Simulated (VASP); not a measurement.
A run of VASP 6.6.1 is set up as follows.

INCAR

```
PREC = Accurate ; ENCUT = 600
EDIFF = 1E-6 ; ISMEAR = 0
SIGMA = 0.1 ; LREAL = False
LASPH = True ; NELM = 200
ALGO = Normal ; ISIF = 2
LWAVE = False ; LCHARG = False
GGA = PE ; NBANDS = 18
GGA_COMPAT = False ; LMAXMIX = 6
```

Contents of KPOINTS:

```
Automatic mesh
0
Gamma
  12 12 16
```

Contents of POSCAR:

```
DyO2
1.0
    3.6692381254      0.0000000000      0.0000000000
   -1.8346190627      3.1776534291      0.0000000000
    0.0000000000      0.0000000000      2.9801069117
Dy O
1 2
Direct
    0.0000000000      0.0000000000      0.0000000000
    0.3333333333      0.6666666667      0.5000000000
    0.6666666667      0.3333333333      0.5000000000
```

Potentials or basis: VASP PAW PBE potentials, release 64 (Dy_3, O), 4f in core.

Launch:

```sh
$ cat potpaw_PBE.64/Dy_3/POTCAR potpaw_PBE.64/O/POTCAR > POTCAR
$ mpirun -np 1 vasp_std > vasp.out
```

(1) Predict the pressure.

(2) What does it give for the band gap on the k mesh?

Answers

(1) -0.5 GPa.

(2) zero (an odd number of electrons rules out a gap without spin polarisation).

Caveat: spin-orbit coupling is left out, which moves the levels of the heavy elements; the 4f electrons are frozen in the core, so they carry no moment and show no levels; an odd number of electrons without spin polarisation forces a metal; a magnetic or distorted state may lie lower; the run has no spin polarisation.

The PBE single point behind this (3 atoms in its input) needed 54 s on one MPI rank of Intel Xeon 6975P-C (Granite Rapids). The host was shared, so the time is rough.
